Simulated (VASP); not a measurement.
A run of VASP 6.6.1:

Contents of INCAR:

```
SYSTEM = Au
PREC = Accurate
ENCUT = 500
EDIFF = 1E-6
ISMEAR = -1
SIGMA = 0.05
LREAL = .False.
LASPH = .True.
NELM = 120
ALGO = Normal
ISIF = 2
LWAVE = .False.
LCHARG = .False.
GGA = PS
NBANDS = 12
GGA_COMPAT = .False.
```

The input KPOINTS:

```
regular mesh
0
Gamma
  21 21 21
  0 0 0
```

The input POSCAR:

```
Au
1.0
    0.0000000000      2.0409886240      2.0409886240
    2.0409886240      0.0000000000      2.0409886240
    2.0409886240      2.0409886240      0.0000000000
Au
1
Direct
    0.0000000000      0.0000000000      0.0000000000
```

Potentials or basis: VASP PAW PBE potentials, release 64 (Au).

Launch:

```console
$ cat potpaw_PBE.64/Au/POTCAR > POTCAR
$ mpirun -np 1 vasp_std > vasp.out
```

Hardware: 1 thread of Intel(R) Xeon(R) Processor (Emerald Rapids) (shared host).

Question: How long does it take, and how much memory?

Answer: It took 24 s on 1 thread of Intel(R) Xeon(R) Processor (Emerald Rapids) (shared host), peak memory 0.18 GiB. Counts: scf iterations 11, k points 286.
